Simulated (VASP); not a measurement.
Here is a VASP 6.6.1 calculation.

INCAR

```
SYSTEM = LiH4IO2
PREC = Accurate
ENCUT = 650
EDIFF = 1E-8
ISMEAR = -1
SIGMA = 0.02
LREAL = .False.
LASPH = .True.
NELM = 200
ALGO = Normal
ISIF = 2
LWAVE = .False.
LCHARG = .False.
MAGMOM = 0 0 0 0 0 0 0 0 0 0 0 0 0 0 0 0 0 0 0 0 0 0 0 0 0 0 0 0 0 0 0 0 0 0 0 0 0 0 0 0 0 0 0 0 0 0 0 0
LORBIT = 11
LSORBIT = .True.
GGA_COMPAT = .False.
LORBMOM = .True.
GGA = PE
LEFG = .True.
NBANDS = 78
KPAR = 4
```

KPOINTS

```
regular mesh
0
Gamma
  5 4 4
  0 0 0
```

Contents of POSCAR:

```
LiH4IO2
1.0
    5.4540000000      0.0000000000      0.0000000000
    2.6711800000      6.2990300000      0.0000000000
    1.1239800000      3.0893000000      6.1460400000
Li H I O
2 8 2 4
Direct
    0.2961326937      0.4073894608      0.4840455943
    0.7038673063      0.5926105392      0.5159544057
    0.9426088366      0.7448111822      0.1554532348
    0.0573911634      0.2551888178      0.8445467652
    0.0202446840      0.8497195366      0.2827221049
    0.9797553160      0.1502804634      0.7172778951
    0.5898078884      0.6036713453      0.1579102240
    0.4101921116      0.3963286547      0.8420897760
    0.7728118757      0.3469714844      0.3009348406
    0.2271881243      0.6530285156      0.6990651594
    0.2486146495      0.1320219794      0.2199591400
    0.7513853505      0.8679780206      0.7800408600
    0.9869578588      0.7090590492      0.3032315459
    0.0130421412      0.2909409508      0.6967684541
    0.6133643089      0.4771384797      0.3087924716
    0.3866356911      0.5228615203      0.6912075284
```

Potentials or basis: VASP PAW PBE potentials, release 64 (Li_sv, H, I, O).

Launch:

```bash
$ cat potpaw_PBE.64/Li_sv/POTCAR potpaw_PBE.64/H/POTCAR potpaw_PBE.64/I/POTCAR potpaw_PBE.64/O/POTCAR > POTCAR
$ mpirun -np 4 vasp_ncl > vasp.out
```

Q: Estimate the pressure.

A: 0.5 GPa.

Q: Predict the net moment.

A: 0.00 μB per cell.

Q: What does it give for the largest force?

A: 0.100 eV/Å.

Forces in eV/Å, atoms in the order of the input:
```
Li  -0.011  0.024  0.011
Li   0.011 -0.024 -0.011
H   -0.043 -0.040 -0.068
H    0.043  0.040  0.068
H    0.052  0.068  0.019
H   -0.052 -0.068 -0.019
H   -0.012  0.060 -0.080
H    0.012 -0.060  0.080
H    0.043 -0.075  0.021
H   -0.043  0.075 -0.021
I   -0.009  0.001 -0.013
I    0.009 -0.001  0.013
O   -0.015 -0.028  0.046
O    0.015  0.028 -0.046
O   -0.030  0.024  0.064
O    0.030 -0.024 -0.064
```

Caveat: without QUAD_EFG the Cq values of the log hold for a quadrupole moment of 1 mb, not for the nuclei.

Cost: the VASP run behind this (16 atoms in its input) took 19 min of wall time on 4 MPI ranks of Intel Xeon Platinum 8488C (Sapphire Rapids). The host was shared, so the time is rough.
